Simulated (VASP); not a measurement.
# InB (Pm-3m) in VASP: single point with PBE

Aim: the single point of InB with PBE.

All numbers are computed with VASP 6.6.1; they aren't measurements. Logs are shortened: lines on timing, memory, paths and dates and some standing lists are left out, and cuts for length are marked.

## 1. The cell of the first run

Symmetry: Pm-3m, No. 221, cubic system. The conventional cell has a = 3.159 Å, b = 3.159 Å, c = 3.159 Å, α = 90.00°, β = 90.00°, γ = 90.00°. In (site symmetry m-3m) has 8 B at 2.74 Å and 6 In at 3.16 Å within 3.6 Å. Within 3.6 Å of B (site symmetry m-3m) lie 8 In at 2.74 Å and 6 B at 3.16 Å.

## 2. Single point, PBE

File INCAR:

```
SYSTEM = InB
PREC = Accurate
ENCUT = 500
EDIFF = 1E-6
ISMEAR = 0
SIGMA = 0.1
LREAL = .False.
LASPH = .True.
NELM = 120
ALGO = Normal
ISIF = 2
LWAVE = .False.
LCHARG = .False.
GGA = PE
NBANDS = 15
GGA_COMPAT = .False.
```

File KPOINTS:

```
Automatic mesh
0
Gamma
  6 6 6
  0 0 0
```

File POSCAR:

```
InB
1.0
    3.1587792164      0.0000000000      0.0000000000
    0.0000000000      3.1587792164      0.0000000000
    0.0000000000      0.0000000000      3.1587792164
In B
1 1
Direct
    0.0000000000      0.0000000000      0.0000000000
    0.5000000000      0.5000000000      0.5000000000
```

Potentials or basis: VASP PAW PBE potentials, release 64 (In_d, B).

Launch:

```sh
$ cat potpaw_PBE.64/In_d/POTCAR potpaw_PBE.64/B/POTCAR > POTCAR
$ mpirun -np 1 vasp_std > vasp.out
```

OUTCAR:

```text
SYSTEM = InB
   PREC = Accurate
   ENCUT = 500
   EDIFF = 1E-6
   ISMEAR = 0
   LREAL = .False.
   LASPH = .True.
   NELM = 120
   ISIF = 2
   GGA = PE

 ion  position               nearest neighbor table
   1  0.000  0.000  0.000-   2 2.74   2 2.74   2 2.74   2 2.74   2 2.74   2 2.74   2 2.74   2 2.74

   2  0.500  0.500  0.500-   1 2.74   1 2.74   1 2.74   1 2.74   1 2.74   1 2.74   1 2.74   1 2.74

  LATTYP: Found a simple cubic cell.
 ALAT       =     3.1587792164

  Lattice vectors:

 A1 = (   3.1587792164,   0.0000000000,   0.0000000000)
 A2 = (   0.0000000000,   3.1587792164,   0.0000000000)
 A3 = (   0.0000000000,   0.0000000000,   3.1587792164)

Analysis of symmetry for initial positions (statically):
=====================================================================
 Subroutine PRICEL returns:
 Original cell was already a primitive cell.

 Routine SETGRP: Setting up the symmetry group for a
 simple cubic supercell.

 Subroutine GETGRP returns: Found 48 space group operations
 (whereof 48 operations were pure point group operations)
 out of a pool of 48 trial point group operations.

The static configuration has the point symmetry O_h .

Analysis of symmetry for dynamics (positions and initial velocities):
=====================================================================
 Subroutine PRICEL returns:
 Original cell was already a primitive cell.

 Routine SETGRP: Setting up the symmetry group for a
 simple cubic supercell.

 Subroutine GETGRP returns: Found 48 space group operations
 (whereof 48 operations were pure point group operations)
 out of a pool of 48 trial point group operations.

The dynamic configuration has the point symmetry O_h .

 Subroutine INISYM returns: Found 48 space group operations
 (whereof 48 operations are pure point group operations),
 and found     1 'primitive' translations

----------------------------------------------------------------------------------------

                                     Primitive cell

  volume of cell :      31.5179

  direct lattice vectors                    reciprocal lattice vectors
     3.158779216  0.000000000  0.000000000     0.316577998  0.000000000  0.000000000
     0.000000000  3.158779216  0.000000000     0.000000000  0.316577998  0.000000000
     0.000000000  0.000000000  3.158779216     0.000000000  0.000000000  0.316577998

  length of vectors
     3.158779216  3.158779216  3.158779216     0.316577998  0.316577998  0.316577998

  position of ions in fractional coordinates (direct lattice)
     0.000000000  0.000000000  0.000000000
     0.500000000  0.500000000  0.500000000

  ion indices of the primitive-cell ions
   primitive index   ion index
                 1           1
                 2           2

----------------------------------------------------------------------------------------

 KPOINTS: Automatic mesh

Automatic generation of k-mesh.
 Grid dimensions read from file:
 generate k-points for:    6    6    6

 Generating k-lattice:

  Cartesian coordinates                     Fractional coordinates (reciprocal lattice)
     0.052763000  0.000000000  0.000000000     0.166666667  0.000000000  0.000000000
     0.000000000  0.052763000  0.000000000     0.000000000  0.166666667  0.000000000
     0.000000000  0.000000000  0.052763000     0.000000000  0.000000000  0.166666667

  Length of vectors
     0.052763000  0.052763000  0.052763000

  Shift w.r.t. Gamma in fractional coordinates (k-lattice)
     0.000000000  0.000000000  0.000000000

 Subroutine IBZKPT returns following result:
 ===========================================

 Found     20 irreducible k-points:

 Following reciprocal coordinates:
            Coordinates               Weight
  0.000000  0.000000  0.000000      1.000000
  0.166667  0.000000  0.000000      6.000000
  0.333333  0.000000  0.000000      6.000000
  0.500000  0.000000  0.000000      3.000000
  0.166667  0.166667  0.000000     12.000000
  0.333333  0.166667  0.000000     24.000000
[... 12 lines left out ...]
  0.500000  0.500000  0.333333      6.000000
  0.500000  0.500000  0.500000      1.000000
   k-points           NKPTS =     20   k-points in BZ     NKDIM =     20   number of bands    NBANDS=     15
   number of dos      NEDOS =    301   number of ions     NIONS =      2
   total plane-waves  NPLWV =  13824
   dimension x,y,z NGX =    24 NGY =   24 NGZ =   24
   dimension x,y,z NGXF=    48 NGYF=   48 NGZF=   48
   ions per type =               1   1
   NGX,Y,Z   is equivalent  to a cutoff of  12.63, 12.63, 12.63 a.u.
   NGXF,Y,Z  is equivalent  to a cutoff of  25.26, 25.26, 25.26 a.u.
 SYSTEM =  InB
   PREC   = accura    normal or accurate (medium, high low for compatibility)
   ISTART =      0    job   : 0-new  1-cont  2-samecut
   ICHARG =      2    charge: 1-file 2-atom 10-const
   ISPIN  =      1    spin polarized calculation?
   LNONCOLLINEAR =      F non collinear calculations
   LSORBIT =      F    spin-orbit coupling
   LASPH  =      T    aspherical Exc in radial PAW
   ENCUT  =  500.0 eV  36.75 Ry    6.06 a.u.   5.76  5.76  5.76*2*pi/ulx,y,z
   NELM   =    120;   NELMIN=  2; NELMDL= -5     # of ELM steps
   EDIFF  = 0.1E-05   stopping-criterion for ELM
   LREAL  =      F    real-space projection
   EDIFFG = 0.1E-04   stopping-criterion for IOM
   NSW    =      0    number of steps for IOM
   IBRION =     -1    ionic relax: 0-MD 1-quasi-New 2-CG
   NFREE  =      0    steps in history (QN), initial steepest desc. (CG)
   ISIF   =      2    stress and relaxation
   ISYM   =      2    0-nonsym 1-usesym 2-fastsym
   POTIM  = 0.5000    time-step for ionic-motion
   TEBEG  =    0.0;   TEEND  =   0.0 temperature during run
   PSTRESS=    0.0 pullay stress
   NELECT =      16.0000    total number of electrons
   NUPDOWN=      -1.0000    fix difference up-down
   EMIN   =  10.00;   EMAX   =-10.00  energy-range for DOS
   EFERMI =   0.00;   METHOD = LEGACY
   ISMEAR =     0;   SIGMA  =   0.10  broadening in eV -4-tet -1-fermi 0-gaus
   EFERMI_NEDOS =   21; number of points for ismear=-14 and -15
   IALGO  =     38    algorithm
   IMIX   =      4    mixing-type and parameters
     AMIX     =   0.40;   BMIX     =  1.00
     AMIX_MAG =   1.60;   BMIX_MAG =  1.00
  volume/ion in A,a.u.               =      15.76       106.35
  Fermi-wavevector in a.u.,A,eV,Ry     =   1.305957  2.467901 23.205059  1.705524
  Thomas-Fermi vector in A             =   2.436791
   LORBIT       =      0    0 simple, 1 ext, 2 COOP (PROOUT), +10 PAW based schemes
   GGA     = PE    functional components
   LHFCALC =     F    Hartree Fock is set to
   AEXX    =    0.0000 exact exchange contribution
   IVDW    =     0    specifies the selected vdW correction
   LEPSILON=     F    determine dielectric tensor
   LRPA    =     F    only Hartree local field effects (RPA)
 non-spin polarized calculation
 Gauss-broadening in eV      SIGMA  =   0.10
  energy-cutoff  :      500.00
  volume of cell :       31.52
 maximum number of plane-waves:       840
 NGX is ok and might be reduce to    24

 number of electron      16.0000016 magnetization

 Free energy of the ion-electron system (eV)
  ---------------------------------------------------
  ext. energy  EPLUGINS =         0.00000000
  ---------------------------------------------------
  free energy    TOTEN  =        -6.31033144 eV

  energy without entropy =       -6.29825504  energy(sigma->0) =       -6.30429324

 E-fermi :   7.9641     XC(G=0): -11.1273

 val. band max:        7.9103433116   @ k =   0.3333   0.1667   0.1667
 cond. band min:       7.9884680935   @ k =   0.5000   0.3333   0.3333
 fundamental gap:      0.0781247820
 Fermi energy:         7.9640530106

 k-point     1 :       0.0000    0.0000    0.0000
  band No.  band energies     occupation
      1      -6.9147      2.00000
      2      -6.9147      2.00000
      3      -6.3569      2.00000
      4      -6.3569      2.00000
      5      -6.3569      2.00000
      6      -3.5915      2.00000
      7       8.7754      0.00000
      8       8.7754      0.00000
      9       8.7754      0.00000
     10      10.6079      0.00000
     11      15.6749      0.00000
     12      15.6749      0.00000
     13      20.5291      0.00000
     14      20.5291      0.00000
     15      20.5291      0.00000

 k-point     2 :       0.1667    0.0000    0.0000
  band No.  band energies     occupation
      1      -6.9039      2.00000
      2      -6.8167      2.00000
      3      -6.4046      2.00000
      4      -6.4046      2.00000
      5      -6.3526      2.00000
      6      -3.1732      2.00000
      7       6.3488      2.00000
      8       9.1696      0.00000
      9       9.1696      0.00000
     10      11.6611      0.00000
     11      15.9240      0.00000
     12      16.6949      0.00000
     13      19.4049      0.00000
     14      19.4049      0.00000
     15      20.5223      0.00000

 k-point     3 :       0.3333    0.0000    0.0000
  band No.  band energies     occupation
      1      -6.8822      2.00000
      2      -6.6296      2.00000
      3      -6.4981      2.00000
      4      -6.4981      2.00000
      5      -6.3441      2.00000
      6      -1.9023      2.00000
      7       3.0994      2.00000
      8      10.1651      0.00000
      9      10.1651      0.00000
     10      12.6517      0.00000
     11      15.7465      0.00000
     12      16.6293      0.00000
     13      17.1369      0.00000
     14      17.1369      0.00000
     15      21.3363      0.00000

 k-point     4 :       0.5000    0.0000    0.0000
  band No.  band energies     occupation
      1      -6.8713      2.00000
      2      -6.5439      2.00000
      3      -6.5439      2.00000
      4      -6.5401      2.00000
      5      -6.3398      2.00000
      6      -0.1106      2.00000
      7       0.6021      2.00000
      8      10.8781      0.00000
      9      10.8781      0.00000
     10      13.8321      0.00000
     11      14.1346      0.00000
     12      15.8953      0.00000
     13      15.8953      0.00000
     14      17.2608      0.00000
     15      19.9796      0.00000
[... 235 lines left out ...]
 k-point    18 :       0.5000    0.3333    0.3333
  band No.  band energies     occupation
      1      -6.7666      2.00000
      2      -6.7338      2.00000
      3      -6.6650      2.00000
      4      -6.3602      2.00000
      5      -6.2397      2.00000
      6       3.1029      2.00000
      7       3.9761      2.00000
      8       6.8114      2.00000
      9       7.9885      0.72988
     10       9.0139      0.00000
     11       9.9065      0.00000
     12      12.5070      0.00000
     13      14.7857      0.00000
     14      24.3622      0.00000
     15      24.5246      0.00000

 k-point    19 :       0.5000    0.5000    0.3333
  band No.  band energies     occupation
      1      -6.8240      2.00000
      2      -6.7278      2.00000
      3      -6.7278      2.00000
      4      -6.2982      2.00000
      5      -6.1665      2.00000
      6       4.1564      2.00000
      7       5.7414      2.00000
      8       5.7414      2.00000
      9       6.8168      2.00000
     10       8.3727      0.00000
     11      11.0844      0.00000
     12      11.0844      0.00000
     13      12.3890      0.00000
     14      24.9124      0.00000
     15      26.0458      0.00000

 k-point    20 :       0.5000    0.5000    0.5000
  band No.  band energies     occupation
      1      -6.7986      2.00000
      2      -6.7986      2.00000
      3      -6.7986      2.00000
      4      -6.1640      2.00000
      5      -6.1640      2.00000
      6       4.5860      2.00000
      7       7.4400      2.00000
      8       7.4400      2.00000
      9       7.4400      2.00000
     10       8.7623      0.00000
     11       8.7623      0.00000
     12       8.7623      0.00000
     13       9.3761      0.00000
     14      26.6008      0.00000
     15      26.6008      0.00000

------------------------ aborting loop because EDIFF is reached ----------------------------------------

  FORCE on cell =-STRESS in cart. coord.  units (eV):
  Direction    XX          YY          ZZ          XY          YZ          ZX
  --------------------------------------------------------------------------------------
  -------------------------------------------------------------------------------------
  Total        0.3510743      0.3510743      0.3510743     -0.0000000      0.0000000      0.0000000
  in kB       17.8464471     17.8464471     17.8464471     -0.0000000      0.0000000      0.0000000
  external PRESSURE =      17.8464471 kB  Pullay stress =       0.0000000 kB

 VOLUME and BASIS-vectors are now :
 -----------------------------------------------------------------------------
  energy-cutoff  :      500.00
  volume of cell :       31.52
      direct lattice vectors                 reciprocal lattice vectors
     3.158779216  0.000000000  0.000000000     0.316577998  0.000000000  0.000000000
     0.000000000  3.158779216  0.000000000     0.000000000  0.316577998  0.000000000
     0.000000000  0.000000000  3.158779216     0.000000000  0.000000000  0.316577998

 POSITION                                       TOTAL-FORCE (eV/Angst)
 -----------------------------------------------------------------------------------
      0.00000      0.00000      0.00000         0.000000      0.000000      0.000000
      1.57939      1.57939      1.57939         0.000000      0.000000      0.000000
 -----------------------------------------------------------------------------------
    total drift:                               -0.000000      0.000000      0.000000

  FREE ENERGIE OF THE ION-ELECTRON SYSTEM (eV)
  ---------------------------------------------------
  free  energy   TOTEN  =        -6.3103314383 eV

  energy  without entropy=       -6.2982550420  energy(sigma->0) =       -6.30429324
```

Run time: 5.7 s. Hardware: 1 thread of Intel Xeon 8481C, shared host; peak memory 0.14 GiB.

Results:

```yaml
Free_energy: -6.3103 eV
Pressure: 1.8 GPa
Band_gap_on_the_k_mesh: zero (bands 8 and 9 overlap by 5.67 eV)
```

Caveat: spin-orbit coupling is left out, which moves the levels of the heavy elements.

The gap in the log of VASP goes by the Fermi energy; the results here count the filled bands.